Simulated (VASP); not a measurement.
# LiBr (Fm-3m) in VASP: notebook

Runs on LiBr. Level: PBEsol. Tasks: single point.

Everything below comes from runs of VASP 6.6.1. Logs are shortened: lines on timing, memory, paths and dates and some standing lists are left out, and cuts for length are marked.

## 1. The cell of the first run

The structure is cubic, space group Fm-3m (No. 225). The conventional cell has a = 5.687 Å, b = 5.687 Å, c = 5.687 Å, α = 90.00°, β = 90.00°, γ = 90.00°. Within 3.7 Å of Li (site symmetry m-3m) lie 6 Br at 2.84 Å. Br (site symmetry m-3m) has 6 Li at 2.84 Å within 3.7 Å.

## 2. Single point, PBEsol (22.99 Å³/atom)

Input file INCAR:

```
SYSTEM = LiBr
PREC     = Accurate       ! precision mode
ENCUT    = 750            ! plane-wave cutoff, eV
EDIFF    = 1E-6           ! SCF threshold, eV
ISMEAR   = 0              ! smearing method
SIGMA    = 0.05           ! smearing width, eV
LREAL    = .FALSE.        ! projectors in reciprocal space
LASPH    = .TRUE.         ! aspherical terms in the spheres
NELM     = 120            ! most SCF steps
ALGO     = Normal         ! electronic algorithm
ISIF     = 2              ! what is computed and relaxed
LWAVE    = .FALSE.        ! write WAVECAR
LCHARG   = .FALSE.        ! write CHGCAR
GGA      = PS             ! functional
NBANDS   = 12             ! bands
GGA_COMPAT= .FALSE.
```

Input file KPOINTS:

```
regular mesh
0
G
  8 8 8
  0 0 0
```

Input file POSCAR:

```
LiBr
1.0
    0.0000000000      2.8433723083      2.8433723083
    2.8433723083      0.0000000000      2.8433723083
    2.8433723083      2.8433723083      0.0000000000
Li Br
1 1
Direct
    0.0000000000      0.0000000000      0.0000000000
    0.5000000000      0.5000000000      0.5000000000
```

Potentials or basis: VASP PAW PBE potentials, release 64 (Li_sv, Br).

The run is started by

```bash
cat potpaw_PBE.64/Li_sv/POTCAR potpaw_PBE.64/Br/POTCAR > POTCAR
mpirun -np 1 vasp_std > vasp.out
```

OUTCAR:

```text
SYSTEM = LiBr
   PREC = Accurate
   ENCUT = 750
   EDIFF = 1E-6
   ISMEAR = 0
   LREAL = .FALSE.
   LASPH = .TRUE.
   NELM = 120
   ISIF = 2
   GGA = PS

 ion  position               nearest neighbor table
   1  0.000  0.000  0.000-
   2  0.500  0.500  0.500-

  LATTYP: Found a face centered cubic cell.
 ALAT       =     5.6867446166

  Lattice vectors:

 A1 = (   0.0000000000,   2.8433723083,   2.8433723083)
 A2 = (   2.8433723083,   0.0000000000,   2.8433723083)
 A3 = (   2.8433723083,   2.8433723083,   0.0000000000)

Analysis of symmetry for initial positions (statically):
=====================================================================
 Subroutine PRICEL returns:
 Original cell was already a primitive cell.

 Routine SETGRP: Setting up the symmetry group for a
 face centered cubic supercell.

 Subroutine GETGRP returns: Found 48 space group operations
 (whereof 48 operations were pure point group operations)
 out of a pool of 48 trial point group operations.

The static configuration has the point symmetry O_h .

Analysis of symmetry for dynamics (positions and initial velocities):
=====================================================================
 Subroutine PRICEL returns:
 Original cell was already a primitive cell.

 Routine SETGRP: Setting up the symmetry group for a
 face centered cubic supercell.

 Subroutine GETGRP returns: Found 48 space group operations
 (whereof 48 operations were pure point group operations)
 out of a pool of 48 trial point group operations.

The dynamic configuration has the point symmetry O_h .

 Subroutine INISYM returns: Found 48 space group operations
 (whereof 48 operations are pure point group operations),
 and found     1 'primitive' translations

----------------------------------------------------------------------------------------

                                     Primitive cell

  volume of cell :      45.9760

  direct lattice vectors                    reciprocal lattice vectors
     0.000000000  2.843372308  2.843372308    -0.175847531  0.175847531  0.175847531
     2.843372308  0.000000000  2.843372308     0.175847531 -0.175847531  0.175847531
     2.843372308  2.843372308  0.000000000     0.175847531  0.175847531 -0.175847531

  length of vectors
     4.021135681  4.021135681  4.021135681     0.304576858  0.304576858  0.304576858

  position of ions in fractional coordinates (direct lattice)
     0.000000000  0.000000000  0.000000000
     0.500000000  0.500000000  0.500000000

  ion indices of the primitive-cell ions
   primitive index   ion index
                 1           1
                 2           2

----------------------------------------------------------------------------------------

 KPOINTS: regular mesh

Automatic generation of k-mesh.
 Grid dimensions read from file:
 generate k-points for:    8    8    8

 Generating k-lattice:

  Cartesian coordinates                     Fractional coordinates (reciprocal lattice)
    -0.021980941  0.021980941  0.021980941     0.125000000  0.000000000  0.000000000
     0.021980941 -0.021980941  0.021980941     0.000000000  0.125000000  0.000000000
     0.021980941  0.021980941 -0.021980941     0.000000000  0.000000000  0.125000000

  Length of vectors
     0.038072107  0.038072107  0.038072107

  Shift w.r.t. Gamma in fractional coordinates (k-lattice)
     0.000000000  0.000000000  0.000000000

 Subroutine IBZKPT returns following result:
 ===========================================

 Found     29 irreducible k-points:

 Following reciprocal coordinates:
            Coordinates               Weight
  0.000000  0.000000  0.000000      1.000000
  0.125000  0.000000  0.000000      8.000000
  0.250000  0.000000  0.000000      8.000000
  0.375000  0.000000  0.000000      8.000000
  0.500000  0.000000  0.000000      4.000000
  0.125000  0.125000  0.000000      6.000000
[... 16 lines left out ...]
  0.500000  0.250000  0.125000     48.000000
 -0.375000  0.250000  0.125000     24.000000
 [... further k-points ...]
   k-points           NKPTS =     29   k-points in BZ     NKDIM =     29   number of bands    NBANDS=     12
   number of dos      NEDOS =    301   number of ions     NIONS =      2
   total plane-waves  NPLWV =  46656
   dimension x,y,z NGX =    36 NGY =   36 NGZ =   36
   dimension x,y,z NGXF=    72 NGYF=   72 NGZF=   72
   ions per type =               1   1
   NGX,Y,Z   is equivalent  to a cutoff of  14.88, 14.88, 14.88 a.u.
   NGXF,Y,Z  is equivalent  to a cutoff of  29.77, 29.77, 29.77 a.u.
 SYSTEM =  LiBr
   PREC   = accura    normal or accurate (medium, high low for compatibility)
   ISTART =      0    job   : 0-new  1-cont  2-samecut
   ICHARG =      2    charge: 1-file 2-atom 10-const
   ISPIN  =      1    spin polarized calculation?
   LNONCOLLINEAR =      F non collinear calculations
   LSORBIT =      F    spin-orbit coupling
   LASPH  =      T    aspherical Exc in radial PAW
   ENCUT  =  750.0 eV  55.12 Ry    7.42 a.u.   8.98  8.98  8.98*2*pi/ulx,y,z
   NELM   =    120;   NELMIN=  2; NELMDL= -5     # of ELM steps
   EDIFF  = 0.1E-05   stopping-criterion for ELM
   LREAL  =      F    real-space projection
   EDIFFG = 0.1E-04   stopping-criterion for IOM
   NSW    =      0    number of steps for IOM
   IBRION =     -1    ionic relax: 0-MD 1-quasi-New 2-CG
   NFREE  =      0    steps in history (QN), initial steepest desc. (CG)
   ISIF   =      2    stress and relaxation
   ISYM   =      2    0-nonsym 1-usesym 2-fastsym
   POTIM  = 0.5000    time-step for ionic-motion
   TEBEG  =    0.0;   TEEND  =   0.0 temperature during run
   PSTRESS=    0.0 pullay stress
   NELECT =      10.0000    total number of electrons
   NUPDOWN=      -1.0000    fix difference up-down
   EMIN   =  10.00;   EMAX   =-10.00  energy-range for DOS
   EFERMI =   0.00;   METHOD = LEGACY
   ISMEAR =     0;   SIGMA  =   0.05  broadening in eV -4-tet -1-fermi 0-gaus
   EFERMI_NEDOS =   21; number of points for ismear=-14 and -15
   IALGO  =     38    algorithm
   IMIX   =      4    mixing-type and parameters
     AMIX     =   0.40;   BMIX     =  1.00
     AMIX_MAG =   1.60;   BMIX_MAG =  1.00
  volume/ion in A,a.u.               =      22.99       155.13
  Fermi-wavevector in a.u.,A,eV,Ry     =   0.984535  1.860501 13.188248  0.969309
  Thomas-Fermi vector in A             =   2.115775
   LORBIT       =      0    0 simple, 1 ext, 2 COOP (PROOUT), +10 PAW based schemes
   GGA     = PS    functional components
   LHFCALC =     F    Hartree Fock is set to
   AEXX    =    0.0000 exact exchange contribution
   IVDW    =     0    specifies the selected vdW correction
   LEPSILON=     F    determine dielectric tensor
   LRPA    =     F    only Hartree local field effects (RPA)
 non-spin polarized calculation
 Gauss-broadening in eV      SIGMA  =   0.05
  energy-cutoff  :      750.00
  volume of cell :       45.98
 maximum number of plane-waves:      2180
   NGX = 17   NGY = 17   NGZ = 17

 number of electron      10.0000000 magnetization

 number of electron       9.9999998 magnetization

 Free energy of the ion-electron system (eV)
  ---------------------------------------------------
  ext. energy  EPLUGINS =         0.00000000
  ---------------------------------------------------
  free energy    TOTEN  =        -6.86530455 eV

  energy without entropy =       -6.86530455  energy(sigma->0) =       -6.86530455

 E-fermi :  -0.0607     XC(G=0):  -8.1760

 val. band max:       -0.4148509646   @ k =   0.0000   0.0000   0.0000
 cond. band min:       3.9665649375   @ k =   0.0000   0.0000   0.0000
 fundamental gap:      4.3814159022
 Fermi energy:        -0.0607165892

 k-point     1 :       0.0000    0.0000    0.0000
  band No.  band energies     occupation
      1     -44.2628      2.00000
      2     -13.5641      2.00000
      3      -0.4149      2.00000
      4      -0.4149      2.00000
      5      -0.4149      2.00000
      6       3.9666      0.00000
      7       9.8807      0.00000
      8       9.8807      0.00000
      9       9.8807      0.00000
     10      11.3227      0.00000
     11      11.3227      0.00000
     12      11.3227      0.00000

 k-point     2 :       0.1250    0.0000    0.0000
  band No.  band energies     occupation
      1     -44.2627      2.00000
      2     -13.5141      2.00000
      3      -0.9348      2.00000
      4      -0.4508      2.00000
      5      -0.4508      2.00000
      6       4.4808      0.00000
      7       9.0857      0.00000
      8       9.6488      0.00000
      9       9.6488      0.00000
     10      10.7008      0.00000
     11      10.7008      0.00000
     12      11.6840      0.00000

 k-point     3 :       0.2500    0.0000    0.0000
  band No.  band energies     occupation
      1     -44.2625      2.00000
      2     -13.3886      2.00000
      3      -1.8943      2.00000
      4      -0.5330      2.00000
      5      -0.5330      2.00000
      6       5.1161      0.00000
      7       8.5866      0.00000
      8       8.5866      0.00000
      9       8.8053      0.00000
     10      11.5971      0.00000
     11      11.5971      0.00000
     12      12.0126      0.00000
[... 286 lines left out ...]
 k-point    23 :       0.5000    0.2500    0.1250
  band No.  band energies     occupation
      1     -44.2622      2.00000
      2     -13.1775      2.00000
      3      -2.4995      2.00000
      4      -1.4771      2.00000
      5      -0.8516      2.00000
      6       6.4220      0.00000
      7       7.2925      0.00000
      8       8.4009      0.00000
      9       9.0907      0.00000
     10      11.7240      0.00000
     11      14.4102      0.00000
     12      14.6934      0.00000

 k-point    24 :      -0.3750    0.2500    0.1250
  band No.  band energies     occupation
      1     -44.2621      2.00000
      2     -13.1297      2.00000
      3      -2.6803      2.00000
      4      -1.5628      2.00000
      5      -0.9320      2.00000
      6       6.3367      0.00000
      7       7.2357      0.00000
      8       8.5025      0.00000
      9       9.5370      0.00000
     10      12.6126      0.00000
     11      12.9233      0.00000
     12      15.5347      0.00000

 [... further k-points ...]

------------------------ aborting loop because EDIFF is reached ----------------------------------------

  FORCE on cell =-STRESS in cart. coord.  units (eV):
  Direction    XX          YY          ZZ          XY          YZ          ZX
  --------------------------------------------------------------------------------------
  -------------------------------------------------------------------------------------
  Total       -0.8920717     -0.8920717     -0.8920717      0.0000000      0.0000000     -0.0000000
  in kB      -31.0870232    -31.0870232    -31.0870232      0.0000000      0.0000000     -0.0000000
  external PRESSURE =     -31.0870232 kB  Pullay stress =       0.0000000 kB

 VOLUME and BASIS-vectors are now :
 -----------------------------------------------------------------------------
  energy-cutoff  :      750.00
  volume of cell :       45.98
      direct lattice vectors                 reciprocal lattice vectors
     0.000000000  2.843372308  2.843372308    -0.175847531  0.175847531  0.175847531
     2.843372308  0.000000000  2.843372308     0.175847531 -0.175847531  0.175847531
     2.843372308  2.843372308  0.000000000     0.175847531  0.175847531 -0.175847531

 POSITION                                       TOTAL-FORCE (eV/Angst)
 -----------------------------------------------------------------------------------
      0.00000      0.00000      0.00000         0.000000     -0.000000      0.000000
      2.84337      2.84337      2.84337        -0.000000      0.000000     -0.000000
 -----------------------------------------------------------------------------------
    total drift:                                0.000000      0.000000      0.000000

  FREE ENERGIE OF THE ION-ELECTRON SYSTEM (eV)
  ---------------------------------------------------
  free  energy   TOTEN  =        -6.8653045501 eV

  energy  without entropy=       -6.8653045501  energy(sigma->0) =       -6.86530455
```

Wall time 11 s (1 thread of Intel Xeon Platinum 8488C (Sapphire Rapids), shared host); peak memory 0.21 GiB.

Results:

```yaml
Free_energy: -6.8653 eV
Pressure: -3.1 GPa
Band_gap_on_the_k_mesh: 4.38 eV
```

Levels at points of the mesh, in eV from the valence-band top:
| k point | band 1 | band 2 | band 3 | band 4 | band 5 | band 6 | band 7 | band 8 | band 9 | band 10 |
| --- | --- | --- | --- | --- | --- | --- | --- | --- | --- | --- |
| (0.00, 0.00, 0.00) | -43.85 | -13.15 | 0.00 | 0.00 | 0.00 | 4.38 | 10.30 | 10.30 | 10.30 | 11.74 |
| (0.50, 0.00, 0.00) | -43.85 | -12.78 | -2.53 | -0.22 | -0.22 | 5.41 | 7.99 | 7.99 | 10.72 | 13.40 |
| (0.50, 0.50, 0.00) | -43.85 | -12.64 | -2.50 | -0.97 | -0.97 | 6.01 | 7.08 | 10.71 | 11.72 | 11.72 |

Caveat: the cell stands under tension; the PAW data sets were made with another functional, which shifts forces and pressure a little.

## 3. Single point, PBEsol (22.19 Å³/atom)

This run uses another cell than the first one, of 22.19 Å³/atom.

Input file INCAR:

```
SYSTEM = LiBr
PREC = Accurate
ENCUT = 750
EDIFF = 1E-6
ISMEAR = 0
SIGMA = 0.05
LREAL = .False.
LASPH = .True.
NELM = 120
ALGO = Normal
ISIF = 2
LWAVE = .False.
LCHARG = .False.
GGA = PS
NBANDS = 12
GGA_COMPAT = .False.
```

Input file KPOINTS:

```
regular mesh
0
Gamma
  8 8 8
  0 0 0
```

Input file POSCAR:

```
LiBr
1.0
    0.0000000000      2.8102937430      2.8102937430
    2.8102937430      0.0000000000      2.8102937430
    2.8102937430      2.8102937430      0.0000000000
Li Br
1 1
Direct
    0.0000000000      0.0000000000      0.0000000000
    0.5000000000      0.5000000000      0.5000000000
```

Potentials or basis: VASP PAW PBE potentials, release 64 (Li_sv, Br).

The run is started by

```bash
cat potpaw_PBE.64/Li_sv/POTCAR potpaw_PBE.64/Br/POTCAR > POTCAR
mpirun -np 1 vasp_std > vasp.out
```

OUTCAR:

```text
SYSTEM = LiBr
   PREC = Accurate
   ENCUT = 750
   EDIFF = 1E-6
   ISMEAR = 0
   LREAL = .False.
   LASPH = .True.
   NELM = 120
   ISIF = 2
   GGA = PS

 ion  position               nearest neighbor table
   1  0.000  0.000  0.000-
   2  0.500  0.500  0.500-

  LATTYP: Found a face centered cubic cell.
 ALAT       =     5.6205874860

  Lattice vectors:

 A1 = (   0.0000000000,   2.8102937430,   2.8102937430)
[... 545 lines left out ...]

 [... further k-points ...]

------------------------ aborting loop because EDIFF is reached ----------------------------------------

  FORCE on cell =-STRESS in cart. coord.  units (eV):
  Direction    XX          YY          ZZ          XY          YZ          ZX
  --------------------------------------------------------------------------------------
  -------------------------------------------------------------------------------------
  Total       -0.7131517     -0.7131517     -0.7131517     -0.0000000      0.0000000      0.0000000
  in kB      -25.7399290    -25.7399290    -25.7399290     -0.0000000      0.0000000      0.0000000
  external PRESSURE =     -25.7399290 kB  Pullay stress =       0.0000000 kB

 VOLUME and BASIS-vectors are now :
 -----------------------------------------------------------------------------
  energy-cutoff  :      750.00
  volume of cell :       44.39
      direct lattice vectors                 reciprocal lattice vectors
     0.000000000  2.810293743  2.810293743    -0.177917344  0.177917344  0.177917344
     2.810293743  0.000000000  2.810293743     0.177917344 -0.177917344  0.177917344
     2.810293743  2.810293743  0.000000000     0.177917344  0.177917344 -0.177917344

 POSITION                                       TOTAL-FORCE (eV/Angst)
 -----------------------------------------------------------------------------------
      0.00000      0.00000      0.00000         0.000000     -0.000000     -0.000000
      2.81029      2.81029      2.81029        -0.000000      0.000000      0.000000
 -----------------------------------------------------------------------------------
    total drift:                                0.000000      0.000000      0.000000

  FREE ENERGIE OF THE ION-ELECTRON SYSTEM (eV)
  ---------------------------------------------------
  free  energy   TOTEN  =        -6.8932653502 eV

  energy  without entropy=       -6.8932653502  energy(sigma->0) =       -6.89326535
```

OSZICAR:

```text
N       E                     dE             d eps       ncg     rms          rms(c)
DAV:   1     0.451505402982E+02    0.45151E+02   -0.44445E+03   696   0.938E+02
DAV:   2    -0.373278074037E+01   -0.48883E+02   -0.46714E+02   888   0.144E+02
DAV:   3    -0.686050256550E+01   -0.31277E+01   -0.31168E+01   944   0.378E+01
DAV:   4    -0.693263832265E+01   -0.72136E-01   -0.72115E-01   968   0.556E+00
DAV:   5    -0.693322451071E+01   -0.58619E-03   -0.58618E-03   912   0.504E-01    0.193E+00
DAV:   6    -0.689445556880E+01    0.38769E-01   -0.66008E-02   880   0.112E+00    0.114E+00
DAV:   7    -0.689196412895E+01    0.24914E-02   -0.35325E-02  1020   0.931E-01    0.398E-01
DAV:   8    -0.689324899818E+01   -0.12849E-02   -0.30483E-03   828   0.363E-01    0.542E-02
DAV:   9    -0.689324848887E+01    0.50931E-06   -0.11911E-04   892   0.771E-02    0.238E-02
DAV:  10    -0.689326456225E+01   -0.16073E-04   -0.25647E-05   812   0.354E-02    0.867E-03
DAV:  11    -0.689326535019E+01   -0.78793E-06   -0.27447E-06   888   0.101E-02
   1 F= -.68932654E+01 E0= -.68932654E+01  d E =-.171560E-18
```

It took 11 s on 1 thread of Intel Xeon Platinum 8488C (Sapphire Rapids), shared host; peak memory 0.21 GiB.

What came out:

```
Free energy            : -6.8933 eV
Pressure               : -2.6 GPa
Band gap on the k mesh : 4.51 eV
```

Caveat: the PAW data sets were made with another functional, which shifts forces and pressure a little. Expect the measured gap to be larger: semilocal functionals such as PBEsol lack the derivative discontinuity.
